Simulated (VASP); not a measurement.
# BN (P6_3mc) in VASP: single point with LDA

Aim: the single point of BN with LDA.

Everything below comes from runs of VASP 6.6.1. Logs are shortened: lines on timing, memory, paths and dates and some standing lists are left out, and cuts for length are marked.

## (1) The cell of the first run

It takes space group P6_3mc (No. 186, hexagonal). The conventional cell has a = 2.523 Å, b = 2.523 Å, c = 4.175 Å, α = 90.00°, β = 90.00°, γ = 120.00°. Within 2.1 Å of B (site symmetry 3m) lie 4 N at 1.55 to 1.56 Å. N (site symmetry 3m) has 4 B at 1.55 to 1.56 Å within 2.1 Å.

## (2) Single point, LDA

Input file INCAR:

```
PREC = Accurate
ENCUT = 600
EDIFF = 1E-6
ISMEAR = 0
SIGMA = 0.02
LREAL = F
LASPH = T
NELM = 120
ALGO = Normal
ISIF = 2
LWAVE = F
LCHARG = F
GGA = CA
NBANDS = 16
GGA_COMPAT = F
```

Input file KPOINTS:

```
Automatic mesh
0
Gamma
  12 12 6
```

Input file POSCAR:

```
BN
1.0
    2.5232104140      0.0000000000      0.0000000000
   -1.2616052070      2.1851643176      0.0000000000
    0.0000000000      0.0000000000      4.1751343369
B N
2 2
Direct
    0.6666666667      0.3333333333      0.0003017983
    0.3333333333      0.6666666667      0.5003017983
    0.6666666667      0.3333333333      0.3746982017
    0.3333333333      0.6666666667      0.8746982017
```

Potentials or basis: VASP PAW LDA potentials, release 64 (B, N).

Started as:

```bash
$ cat potpaw_LDA.64/B/POTCAR potpaw_LDA.64/N/POTCAR > POTCAR
$ mpirun -np 1 vasp_std > vasp.out
```

OUTCAR:

```text
PREC = Accurate
   ENCUT = 600
   EDIFF = 1E-6
   ISMEAR = 0
   LREAL = F
   LASPH = T
   NELM = 120
   ISIF = 2
   GGA = CA

 ion  position               nearest neighbor table
   1  0.667  0.333  0.000-   4 1.55   4 1.55   4 1.55   3 1.56
   2  0.333  0.667  0.500-   3 1.55   3 1.55   3 1.55   4 1.56
   3  0.667  0.333  0.375-   2 1.55   2 1.55   2 1.55   1 1.56
   4  0.333  0.667  0.875-   1 1.55   1 1.55   1 1.55   2 1.56

  LATTYP: Found a hexagonal cell.
 ALAT       =     2.5232104140
 C/A-ratio  =     1.6546913067

  Lattice vectors:

 A1 = (   2.5232104140,   0.0000000000,   0.0000000000)
 A2 = (  -1.2616052070,   2.1851643176,   0.0000000000)
 A3 = (   0.0000000000,   0.0000000000,   4.1751343369)

Analysis of symmetry for initial positions (statically):
=====================================================================
 Subroutine PRICEL returns:
 Original cell was already a primitive cell.

 Routine SETGRP: Setting up the symmetry group for a
 hexagonal supercell.

 Subroutine GETGRP returns: Found 12 space group operations
 (whereof  6 operations were pure point group operations)
 out of a pool of 24 trial point group operations.

The static configuration has the point symmetry C_3v.
 The point group associated with its full space group is C_6v.

Analysis of symmetry for dynamics (positions and initial velocities):
=====================================================================
 Subroutine PRICEL returns:
 Original cell was already a primitive cell.

 Routine SETGRP: Setting up the symmetry group for a
 hexagonal supercell.

 Subroutine GETGRP returns: Found 12 space group operations
 (whereof  6 operations were pure point group operations)
 out of a pool of 24 trial point group operations.

The dynamic configuration has the point symmetry C_3v.
 The point group associated with its full space group is C_6v.

 Subroutine INISYM returns: Found 12 space group operations
 (whereof  6 operations are pure point group operations),
 and found     1 'primitive' translations

----------------------------------------------------------------------------------------

                                     Primitive cell

  volume of cell :      23.0201

  direct lattice vectors                    reciprocal lattice vectors
     2.523210414  0.000000000  0.000000000     0.396320495  0.228815744  0.000000000
    -1.261605207  2.185164318  0.000000000     0.000000000  0.457631489  0.000000000
     0.000000000  0.000000000  4.175134337     0.000000000  0.000000000  0.239513251

  length of vectors
     2.523210414  2.523210414  4.175134337     0.457631489  0.457631489  0.239513251

  position of ions in fractional coordinates (direct lattice)
     0.666666667  0.333333333  0.000301798
     0.333333333  0.666666667  0.500301798
     0.666666667  0.333333333  0.374698202
     0.333333333  0.666666667  0.874698202

  ion indices of the primitive-cell ions
   primitive index   ion index
                 1           1
                 2           2
                 3           3
                 4           4

----------------------------------------------------------------------------------------

 KPOINTS: Automatic mesh

Automatic generation of k-mesh.
 Grid dimensions read from file:
 generate k-points for:   12   12    6

 Generating k-lattice:

  Cartesian coordinates                     Fractional coordinates (reciprocal lattice)
     0.033026708  0.019067979  0.000000000     0.083333333 -0.000000000  0.000000000
     0.000000000  0.038135957  0.000000000     0.000000000  0.083333333  0.000000000
     0.000000000  0.000000000  0.039918875     0.000000000  0.000000000  0.166666667

  Length of vectors
     0.038135957  0.038135957  0.039918875

  Shift w.r.t. Gamma in fractional coordinates (k-lattice)
     0.000000000  0.000000000  0.000000000

 Subroutine IBZKPT returns following result:
 ===========================================

 Found     76 irreducible k-points:

 Following reciprocal coordinates:
            Coordinates               Weight
  0.000000  0.000000  0.000000      1.000000
  0.083333  0.000000  0.000000      6.000000
  0.166667  0.000000  0.000000      6.000000
  0.250000  0.000000  0.000000      6.000000
  0.333333  0.000000  0.000000      6.000000
  0.416667 -0.000000  0.000000      6.000000
[... 16 lines left out ...]
  0.250000  0.000000  0.166667     12.000000
  0.333333  0.000000  0.166667     12.000000
 [... further k-points ...]
   k-points           NKPTS =     76   k-points in BZ     NKDIM =     76   number of bands    NBANDS=     16
   number of dos      NEDOS =    301   number of ions     NIONS =      4
   total plane-waves  NPLWV =  14400
   dimension x,y,z NGX =    20 NGY =   20 NGZ =   36
   dimension x,y,z NGXF=    40 NGYF=   40 NGZF=   72
   ions per type =               2   2
   NGX,Y,Z   is equivalent  to a cutoff of  13.18, 13.18, 14.33 a.u.
   NGXF,Y,Z  is equivalent  to a cutoff of  26.35, 26.35, 28.67 a.u.
 SYSTEM =  unknown system
   PREC   = accura    normal or accurate (medium, high low for compatibility)
   ISTART =      0    job   : 0-new  1-cont  2-samecut
   ICHARG =      2    charge: 1-file 2-atom 10-const
   ISPIN  =      1    spin polarized calculation?
   LNONCOLLINEAR =      F non collinear calculations
   LSORBIT =      F    spin-orbit coupling
   LASPH  =      T    aspherical Exc in radial PAW
   ENCUT  =  600.0 eV  44.10 Ry    6.64 a.u.   5.04  5.04  8.34*2*pi/ulx,y,z
   NELM   =    120;   NELMIN=  2; NELMDL= -5     # of ELM steps
   EDIFF  = 0.1E-05   stopping-criterion for ELM
   LREAL  =      F    real-space projection
   EDIFFG = 0.1E-04   stopping-criterion for IOM
   NSW    =      0    number of steps for IOM
   IBRION =     -1    ionic relax: 0-MD 1-quasi-New 2-CG
   NFREE  =      0    steps in history (QN), initial steepest desc. (CG)
   ISIF   =      2    stress and relaxation
   ISYM   =      2    0-nonsym 1-usesym 2-fastsym
   POTIM  = 0.5000    time-step for ionic-motion
   TEBEG  =    0.0;   TEEND  =   0.0 temperature during run
   PSTRESS=    0.0 pullay stress
   NELECT =      16.0000    total number of electrons
   NUPDOWN=      -1.0000    fix difference up-down
   EMIN   =  10.00;   EMAX   =-10.00  energy-range for DOS
   EFERMI =   0.00;   METHOD = LEGACY
   ISMEAR =     0;   SIGMA  =   0.02  broadening in eV -4-tet -1-fermi 0-gaus
   EFERMI_NEDOS =   21; number of points for ismear=-14 and -15
   IALGO  =     38    algorithm
   IMIX   =      4    mixing-type and parameters
     AMIX     =   0.40;   BMIX     =  1.00
     AMIX_MAG =   1.60;   BMIX_MAG =  1.00
  volume/ion in A,a.u.               =       5.76        38.84
  Fermi-wavevector in a.u.,A,eV,Ry     =   1.450147  2.740381 28.612066  2.102928
  Thomas-Fermi vector in A             =   2.567793
   LORBIT       =      0    0 simple, 1 ext, 2 COOP (PROOUT), +10 PAW based schemes
   GGA     = CA    functional components
   LHFCALC =     F    Hartree Fock is set to
   AEXX    =    0.0000 exact exchange contribution
   IVDW    =     0    specifies the selected vdW correction
   LEPSILON=     F    determine dielectric tensor
   LRPA    =     F    only Hartree local field effects (RPA)
 non-spin polarized calculation
 Gauss-broadening in eV      SIGMA  =   0.02
  energy-cutoff  :      600.00
  volume of cell :       23.02
 maximum number of plane-waves:       780
   NGX = 11   NGY = 11   NGZ = 17

 number of electron      16.0000002 magnetization

 Free energy of the ion-electron system (eV)
  ---------------------------------------------------
  ext. energy  EPLUGINS =         0.00000000
  ---------------------------------------------------
  free energy    TOTEN  =       -38.76050430 eV

  energy without entropy =      -38.76050430  energy(sigma->0) =      -38.76050430

 E-fermi :   8.0234     XC(G=0): -13.2217

 val. band max:        7.8844860848   @ k =   0.0000   0.0000   0.0000
 cond. band min:      12.7883965881   @ k =   0.3333   0.3333   0.0000
 fundamental gap:      4.9039105033
 Fermi energy:         8.0233586554

 k-point     1 :       0.0000    0.0000    0.0000
  band No.  band energies     occupation
      1     -12.6688      2.00000
      2      -8.3324      2.00000
      3      -3.3181      2.00000
      4       5.6960      2.00000
      5       5.6960      2.00000
      6       7.5880      2.00000
[... 8 lines left out ...]
     15      19.8463      0.00000
     16      24.1873      0.00000

 k-point     2 :       0.0833    0.0000    0.0000
  band No.  band energies     occupation
      1     -12.5139      2.00000
      2      -8.2119      2.00000
      3      -3.1657      2.00000
      4       4.9993      2.00000
      5       5.4023      2.00000
      6       7.3107      2.00000
[... 8 lines left out ...]
     15      20.2979      0.00000
     16      23.9473      0.00000

 k-point     3 :       0.1667    0.0000    0.0000
  band No.  band energies     occupation
      1     -12.0536      2.00000
      2      -7.8667      2.00000
      3      -2.7142      2.00000
      4       3.3140      2.00000
      5       4.7151      2.00000
      6       5.8950      2.00000
[... 8 lines left out ...]
     15      21.4707      0.00000
     16      23.2416      0.00000

 k-point     4 :       0.2500    0.0000    0.0000
  band No.  band energies     occupation
      1     -11.3036      2.00000
      2      -7.3589      2.00000
      3      -1.9852      2.00000
      4       1.3071      2.00000
      5       3.9488      2.00000
      6       4.1106      2.00000
[... 8 lines left out ...]
     15      22.9835      0.00000
     16      23.4934      0.00000
[... 324 lines left out ...]
 k-point    22 :       0.1667    0.0000    0.1667
  band No.  band energies     occupation
      1     -11.8865      2.00000
      2      -8.4424      2.00000
      3      -1.8685      2.00000
      4       3.4604      2.00000
      5       4.8504      2.00000
      6       5.4525      2.00000
[... 8 lines left out ...]
     15      21.1467      0.00000
     16      23.2979      0.00000

 k-point    23 :       0.2500    0.0000    0.1667
  band No.  band energies     occupation
      1     -11.1413      2.00000
      2      -7.8723      2.00000
      3      -1.2853      2.00000
      4       1.5228      2.00000
      5       3.6665      2.00000
      6       4.0916      2.00000
[... 8 lines left out ...]
     15      22.6396      0.00000
     16      23.5943      0.00000

 k-point    24 :       0.3333    0.0000    0.1667
  band No.  band energies     occupation
      1     -10.1497      2.00000
      2      -7.2530      2.00000
      3      -1.1302      2.00000
      4       0.3501      2.00000
      5       1.8445      2.00000
      6       3.4529      2.00000
[... 8 lines left out ...]
     15      24.0515      0.00000
     16      24.4257      0.00000

 [... further k-points ...]

------------------------ aborting loop because EDIFF is reached ----------------------------------------

  FORCE on cell =-STRESS in cart. coord.  units (eV):
  Direction    XX          YY          ZZ          XY          YZ          ZX
  --------------------------------------------------------------------------------------
  -------------------------------------------------------------------------------------
  Total        0.1037043      0.1037043      0.1016153      0.0000000      0.0000000     -0.0000000
  in kB        7.2177067      7.2177067      7.0723153      0.0000000      0.0000000     -0.0000000
  external PRESSURE =       7.1692429 kB  Pullay stress =       0.0000000 kB

 VOLUME and BASIS-vectors are now :
 -----------------------------------------------------------------------------
  energy-cutoff  :      600.00
  volume of cell :       23.02
      direct lattice vectors                 reciprocal lattice vectors
     2.523210414  0.000000000  0.000000000     0.396320495  0.228815744  0.000000000
    -1.261605207  2.185164318  0.000000000     0.000000000  0.457631489  0.000000000
     0.000000000  0.000000000  4.175134337     0.000000000  0.000000000  0.239513251

 POSITION                                       TOTAL-FORCE (eV/Angst)
 -----------------------------------------------------------------------------------
      1.26161      0.72839      0.00126         0.000000      0.000000      0.001708
     -0.00000      1.45678      2.08883        -0.000000     -0.000000      0.001708
      1.26161      0.72839      1.56442        -0.000000      0.000000     -0.001708
     -0.00000      1.45678      3.65198         0.000000     -0.000000     -0.001708
 -----------------------------------------------------------------------------------
    total drift:                                0.000000      0.000000     -0.000555

  FREE ENERGIE OF THE ION-ELECTRON SYSTEM (eV)
  ---------------------------------------------------
  free  energy   TOTEN  =       -38.7605042972 eV

  energy  without entropy=      -38.7605042972  energy(sigma->0) =      -38.76050430
```

Run time: 29 s. Hardware: 1 thread of Intel Xeon 8481C, shared host; peak memory 0.14 GiB.

Results:

| Property | Result |
| --- | --- |
| Free energy | -38.7605 eV |
| Pressure | 0.7 GPa |
| Band gap on the k mesh | 4.90 eV (least direct gap 8.28 eV) |

A k mesh can miss the band edges. As with any semilocal functional, this LDA gap is likely too small.
